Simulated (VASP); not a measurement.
# WC (P-6m2) in VASP: further runs

Runs on WC. Level: PBE. Tasks: single point.

All numbers are computed with VASP 6.6.1; they aren't measurements. Logs are shortened: lines on timing, memory, paths and dates and some standing lists are left out, and cuts for length are marked.

## Step 1: The cell of the first run

Symmetry: P-6m2, No. 187, hexagonal system. The conventional cell has a = 2.901 Å, b = 2.901 Å, c = 2.829 Å, α = 90.00°, β = 90.00°, γ = 120.00°. W (site symmetry -6m2) has 6 C at 2.19 Å and 8 W at 2.83 to 2.90 Å within 3.0 Å. Within 3.0 Å of C (site symmetry -6m2) lie 6 W at 2.19 Å and 8 C at 2.83 to 2.90 Å.

## Step 2: Single point, PBE

File INCAR:

```
ALGO     = Normal         # electronic algorithm
EDIFF    = 1E-6           # SCF threshold, eV
ENCUT    = 600            # plane-wave cutoff, eV
GGA      = PE             # functional
GGA_COMPAT= False        
ISIF     = 2              # what is computed and relaxed
ISMEAR   = 0              # smearing method
LASPH    = True           # aspherical terms in the spheres
LCHARG   = False          # write CHGCAR
LREAL    = False          # projectors in reciprocal space
LWAVE    = False          # write WAVECAR
NBANDS   = 16             # bands
NELM     = 120            # most SCF steps
PREC     = Accurate       # precision mode
SIGMA    = 0.05           # smearing width, eV
```

File KPOINTS:

```
k-points
0
Gamma
  10 10 8
```

File POSCAR:

```
WC
1.0
    2.9005011018      0.0000000000      0.0000000000
   -1.4502505509      2.5119076379      0.0000000000
    0.0000000000      0.0000000000      2.8289996740
W C
1 1
Direct
    0.0000000000      0.0000000000      0.0000000000
    0.6666666667      0.3333333333      0.5000000000
```

Potentials or basis: VASP PAW PBE potentials, release 64 (W_sv, C).

The run is started by

```sh
> cat potpaw_PBE.64/W_sv/POTCAR potpaw_PBE.64/C/POTCAR > POTCAR
> mpirun -np 1 vasp_std > vasp.out
```

OUTCAR:

```text
EDIFF = 1E-6
   ENCUT = 600
   GGA = PE
   ISIF = 2
   ISMEAR = 0
   LASPH = True
   LREAL = False
   NELM = 120
   PREC = Accurate

 ion  position               nearest neighbor table
   1  0.000  0.000  0.000-   2 2.19   2 2.19   2 2.19   2 2.19   2 2.19   2 2.19
   2  0.667  0.333  0.500-   1 2.19   1 2.19   1 2.19   1 2.19   1 2.19   1 2.19

  LATTYP: Found a hexagonal cell.
 ALAT       =     2.9005011018
 C/A-ratio  =     0.9753485948

  Lattice vectors:

 A1 = (   2.9005011018,   0.0000000000,   0.0000000000)
 A2 = (  -1.4502505509,   2.5119076379,   0.0000000000)
 A3 = (   0.0000000000,   0.0000000000,   2.8289996740)

Analysis of symmetry for initial positions (statically):
=====================================================================
 Subroutine PRICEL returns:
 Original cell was already a primitive cell.

 Routine SETGRP: Setting up the symmetry group for a
 hexagonal supercell.

 Subroutine GETGRP returns: Found 12 space group operations
 (whereof 12 operations were pure point group operations)
 out of a pool of 24 trial point group operations.

The static configuration has the point symmetry D_3h.

Analysis of symmetry for dynamics (positions and initial velocities):
=====================================================================
 Subroutine PRICEL returns:
 Original cell was already a primitive cell.

 Routine SETGRP: Setting up the symmetry group for a
 hexagonal supercell.

 Subroutine GETGRP returns: Found 12 space group operations
 (whereof 12 operations were pure point group operations)
 out of a pool of 24 trial point group operations.

The dynamic configuration has the point symmetry D_3h.

 Subroutine INISYM returns: Found 12 space group operations
 (whereof 12 operations are pure point group operations),
 and found     1 'primitive' translations

----------------------------------------------------------------------------------------

                                     Primitive cell

  volume of cell :      20.6115

  direct lattice vectors                    reciprocal lattice vectors
     2.900501102  0.000000000  0.000000000     0.344768012  0.199051905  0.000000000
    -1.450250551  2.511907638  0.000000000     0.000000000  0.398103810  0.000000000
     0.000000000  0.000000000  2.828999674     0.000000000  0.000000000  0.353481836

  length of vectors
     2.900501102  2.900501102  2.828999674     0.398103810  0.398103810  0.353481836

  position of ions in fractional coordinates (direct lattice)
     0.000000000  0.000000000  0.000000000
     0.666666667  0.333333333  0.500000000

  ion indices of the primitive-cell ions
   primitive index   ion index
                 1           1
                 2           2

----------------------------------------------------------------------------------------

 KPOINTS: k-points

Automatic generation of k-mesh.
 Grid dimensions read from file:
 generate k-points for:   10   10    8

 Generating k-lattice:

  Cartesian coordinates                     Fractional coordinates (reciprocal lattice)
     0.034476801  0.019905190  0.000000000     0.100000000  0.000000000  0.000000000
     0.000000000  0.039810381  0.000000000     0.000000000  0.100000000  0.000000000
     0.000000000  0.000000000  0.044185230     0.000000000  0.000000000  0.125000000

  Length of vectors
     0.039810381  0.039810381  0.044185230

  Shift w.r.t. Gamma in fractional coordinates (k-lattice)
     0.000000000  0.000000000  0.000000000

 Subroutine IBZKPT returns following result:
 ===========================================

 Found     70 irreducible k-points:

 Following reciprocal coordinates:
            Coordinates               Weight
  0.000000  0.000000  0.000000      1.000000
  0.100000  0.000000  0.000000      6.000000
  0.200000  0.000000  0.000000      6.000000
  0.300000 -0.000000  0.000000      6.000000
  0.400000  0.000000  0.000000      6.000000
  0.500000 -0.000000  0.000000      3.000000
[... 16 lines left out ...]
  0.300000  0.100000  0.125000     24.000000
  0.400000  0.100000  0.125000     24.000000
 [... further k-points ...]
   k-points           NKPTS =     70   k-points in BZ     NKDIM =     70   number of bands    NBANDS=     16
   number of dos      NEDOS =    301   number of ions     NIONS =      2
   total plane-waves  NPLWV =  13824
   dimension x,y,z NGX =    24 NGY =   24 NGZ =   24
   dimension x,y,z NGXF=    48 NGYF=   48 NGZF=   48
   ions per type =               1   1
   NGX,Y,Z   is equivalent  to a cutoff of  13.76, 13.76, 14.10 a.u.
   NGXF,Y,Z  is equivalent  to a cutoff of  27.51, 27.51, 28.21 a.u.
 SYSTEM =  unknown system
   PREC   = accura    normal or accurate (medium, high low for compatibility)
   ISTART =      0    job   : 0-new  1-cont  2-samecut
   ICHARG =      2    charge: 1-file 2-atom 10-const
   ISPIN  =      1    spin polarized calculation?
   LNONCOLLINEAR =      F non collinear calculations
   LSORBIT =      F    spin-orbit coupling
   LASPH  =      T    aspherical Exc in radial PAW
   ENCUT  =  600.0 eV  44.10 Ry    6.64 a.u.   5.79  5.79  5.65*2*pi/ulx,y,z
   NELM   =    120;   NELMIN=  2; NELMDL= -5     # of ELM steps
   EDIFF  = 0.1E-05   stopping-criterion for ELM
   LREAL  =      F    real-space projection
   EDIFFG = 0.1E-04   stopping-criterion for IOM
   NSW    =      0    number of steps for IOM
   IBRION =     -1    ionic relax: 0-MD 1-quasi-New 2-CG
   NFREE  =      0    steps in history (QN), initial steepest desc. (CG)
   ISIF   =      2    stress and relaxation
   ISYM   =      2    0-nonsym 1-usesym 2-fastsym
   POTIM  = 0.5000    time-step for ionic-motion
   TEBEG  =    0.0;   TEEND  =   0.0 temperature during run
   PSTRESS=    0.0 pullay stress
   NELECT =      18.0000    total number of electrons
   NUPDOWN=      -1.0000    fix difference up-down
   EMIN   =  10.00;   EMAX   =-10.00  energy-range for DOS
   EFERMI =   0.00;   METHOD = LEGACY
   ISMEAR =     0;   SIGMA  =   0.05  broadening in eV -4-tet -1-fermi 0-gaus
   EFERMI_NEDOS =   21; number of points for ismear=-14 and -15
   IALGO  =     38    algorithm
   IMIX   =      4    mixing-type and parameters
     AMIX     =   0.40;   BMIX     =  1.00
     AMIX_MAG =   1.60;   BMIX_MAG =  1.00
  volume/ion in A,a.u.               =      10.31        69.55
  Fermi-wavevector in a.u.,A,eV,Ry     =   1.564813  2.957068 33.315769  2.448640
  Thomas-Fermi vector in A             =   2.667381
   LORBIT       =      0    0 simple, 1 ext, 2 COOP (PROOUT), +10 PAW based schemes
   GGA     = PE    functional components
   LHFCALC =     F    Hartree Fock is set to
   AEXX    =    0.0000 exact exchange contribution
   IVDW    =     0    specifies the selected vdW correction
   LEPSILON=     F    determine dielectric tensor
   LRPA    =     F    only Hartree local field effects (RPA)
 non-spin polarized calculation
 Gauss-broadening in eV      SIGMA  =   0.05
  energy-cutoff  :      600.00
  volume of cell :       20.61
 maximum number of plane-waves:       701
 NGX is ok and might be reduce to    24

 number of electron      18.0000001 magnetization

 Free energy of the ion-electron system (eV)
  ---------------------------------------------------
  ext. energy  EPLUGINS =         0.00000000
  ---------------------------------------------------
  free energy    TOTEN  =       -22.44017972 eV

  energy without entropy =      -22.43976221  energy(sigma->0) =      -22.43997096

 E-fermi :  11.1851     XC(G=0): -13.8378

 val. band max:       11.0330397539   @ k =   0.1000   0.0000   0.3750
 cond. band min:      11.1907348809   @ k =   0.5000  -0.0000   0.3750
 fundamental gap:      0.1576951270
 Fermi energy:        11.1850934108

 k-point     1 :       0.0000    0.0000    0.0000
  band No.  band energies     occupation
      1     -62.8071      2.00000
      2     -26.7920      2.00000
      3     -26.6822      2.00000
      4     -26.6822      2.00000
      5      -3.3313      2.00000
      6       6.8262      2.00000
[... 8 lines left out ...]
     15      25.5929      0.00000
     16      27.9689      0.00000

 k-point     2 :       0.1000    0.0000    0.0000
  band No.  band energies     occupation
      1     -62.8014      2.00000
      2     -26.7812      2.00000
      3     -26.7660      2.00000
      4     -26.7011      2.00000
      5      -3.0687      2.00000
      6       6.8566      2.00000
[... 8 lines left out ...]
     15      25.1381      0.00000
     16      28.5187      0.00000

 k-point     3 :       0.2000    0.0000    0.0000
  band No.  band energies     occupation
      1     -62.7864      2.00000
      2     -26.9806      2.00000
      3     -26.7529      2.00000
      4     -26.7504      2.00000
      5      -2.3470      2.00000
      6       6.1271      2.00000
[... 8 lines left out ...]
     15      24.9463      0.00000
     16      29.6814      0.00000

 k-point     4 :       0.3000   -0.0000    0.0000
  band No.  band energies     occupation
      1     -62.7679      2.00000
      2     -27.2370      2.00000
      3     -26.8106      2.00000
      4     -26.7176      2.00000
      5      -1.3527      2.00000
      6       5.1400      2.00000
[... 8 lines left out ...]
     15      25.8779      0.00000
     16      28.5880      0.00000
[... 324 lines left out ...]
 k-point    22 :       0.2000    0.1000    0.1250
  band No.  band energies     occupation
      1     -62.7682      2.00000
      2     -27.1160      2.00000
      3     -26.8409      2.00000
      4     -26.7998      2.00000
      5      -1.4375      2.00000
      6       5.7152      2.00000
[... 8 lines left out ...]
     15      24.7557      0.00000
     16      28.9976      0.00000

 k-point    23 :       0.3000    0.1000    0.1250
  band No.  band energies     occupation
      1     -62.7514      2.00000
      2     -27.3271      2.00000
      3     -26.8688      2.00000
      4     -26.8064      2.00000
      5      -0.5271      2.00000
      6       4.8199      2.00000
[... 8 lines left out ...]
     15      25.3872      0.00000
     16      27.8960      0.00000

 k-point    24 :       0.4000    0.1000    0.1250
  band No.  band energies     occupation
      1     -62.7411      2.00000
      2     -27.4545      2.00000
      3     -26.9111      2.00000
      4     -26.7849      2.00000
      5       0.1394      2.00000
      6       4.2364      2.00000
[... 8 lines left out ...]
     15      24.6250      0.00000
     16      28.6618      0.00000

 [... further k-points ...]

------------------------ aborting loop because EDIFF is reached ----------------------------------------

  FORCE on cell =-STRESS in cart. coord.  units (eV):
  Direction    XX          YY          ZZ          XY          YZ          ZX
  --------------------------------------------------------------------------------------
  -------------------------------------------------------------------------------------
  Total        1.2259246      1.2259246      1.2182654      0.0000000      0.0000000      0.0000000
  in kB       95.2938203     95.2938203     94.6984587      0.0000000      0.0000000      0.0000000
  external PRESSURE =      95.0953664 kB  Pullay stress =       0.0000000 kB

 VOLUME and BASIS-vectors are now :
 -----------------------------------------------------------------------------
  energy-cutoff  :      600.00
  volume of cell :       20.61
      direct lattice vectors                 reciprocal lattice vectors
     2.900501102  0.000000000  0.000000000     0.344768012  0.199051905  0.000000000
    -1.450250551  2.511907638  0.000000000     0.000000000  0.398103810  0.000000000
     0.000000000  0.000000000  2.828999674     0.000000000  0.000000000  0.353481836

 POSITION                                       TOTAL-FORCE (eV/Angst)
 -----------------------------------------------------------------------------------
      0.00000      0.00000      0.00000         0.000000      0.000000      0.000000
      1.45025      0.83730      1.41450         0.000000      0.000000      0.000000
 -----------------------------------------------------------------------------------
    total drift:                                0.000000     -0.000000      0.000000

  FREE ENERGIE OF THE ION-ELECTRON SYSTEM (eV)
  ---------------------------------------------------
  free  energy   TOTEN  =       -22.4401797205 eV

  energy  without entropy=      -22.4397622079  energy(sigma->0) =      -22.43997096
```

Wall time 11 s (1 thread of Intel Xeon (Emerald Rapids), shared host); peak memory 0.16 GiB.

Results:

| Property | Result |
| --- | --- |
| Free energy | -22.4402 eV |
| Pressure | 9.5 GPa |
| Band gap on the k mesh | zero (bands 9 and 10 overlap by 1.22 eV) |

Caveat: the cell stands under pressure; spin-orbit coupling is left out, which moves the levels of the heavy elements.

(Continued in part 2 of 2.)

The gap in the log of VASP goes by the Fermi energy; the results here count the filled bands.